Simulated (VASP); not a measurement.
Ti: elastic constants with PBEsol

Crystal: Ti.

```
Ti
1.0
     2.88489    0.00000    0.00000
    -1.44245    2.49839    0.00000
     0.00000    0.00000    4.56855
Ti
2
Direct
  0.33333 0.66667 0.25000
  0.66667 0.33333 0.75000
```

```yaml
Program: VASP 6.6.1
Task: elastic constants
Functional: PBEsol
Potentials_or_basis: VASP PAW PBE potentials, release 64 (Ti_sv)
Cutoff: 600 eV
k_mesh: 18 × 18 × 10
Occupations: fermi-dirac, width 0.08 eV
Spin: no spin polarisation
Dipole_correction: no
Ions_in_elastic_constants: relaxed
Further_INCAR_settings: ALGO = Normal; EDIFF = 1e-08; NBANDS = 19; IBRION = 6; POTIM = 0.015; NSW = 1; ISIF = 3
```

- Voigt bulk modulus: 124 GPa
- Highest phonon frequency at Γ: 207 cm⁻¹

Phonon frequencies in cm⁻¹ (negative: imaginary):
```csv
q point,frequencies
"(0.000, 0.000, 0.000)",0 0 0 121 121 207
```

Elastic tensor in Voigt notation (GPa, in the Cartesian axes of the cell as first typed):
```
177 104  86   0   0   0
104 177  86   0   0   0
 86  86 206   0   0   0
  0   0   0  39   0   0
  0   0   0   0  39   0
  0   0   0   0   0  36
```

Clamped-ion elastic tensor (GPa):
```
207  74  86   0   0   0
 74 207  86   0   0   0
 86  86 206   0   0   0
  0   0   0  39   0   0
  0   0   0   0  39   0
  0   0   0   0   0  66
```

It took 56 min on 4 MPI ranks on Oxide Virtual Turin-like Processor, with other jobs on the host, peak memory 1 GiB a rank.

Note on the elastic constants: the cell is under a pressure of 1.7 GPa, the mean of the first three numbers on the first "in kB" line of OUTCAR. With IBRION = 6, VASP's tables follow a convention in which the nine constants of the upper-left block (C11, C12, …, C33) lack the cell's pressure, while stability, moduli and sound speeds follow from the slopes of stress against strain, which include it. So 1.7 GPa was added to those nine, and the others, such as C44, are unchanged. That makes C11 177 GPa in place of 175, and the Voigt bulk modulus 124 GPa in place of 122.

Caveat: the cell is under stress, which shifts elastic constants; the PAW data sets were made with another functional, which shifts forces and pressure a little.
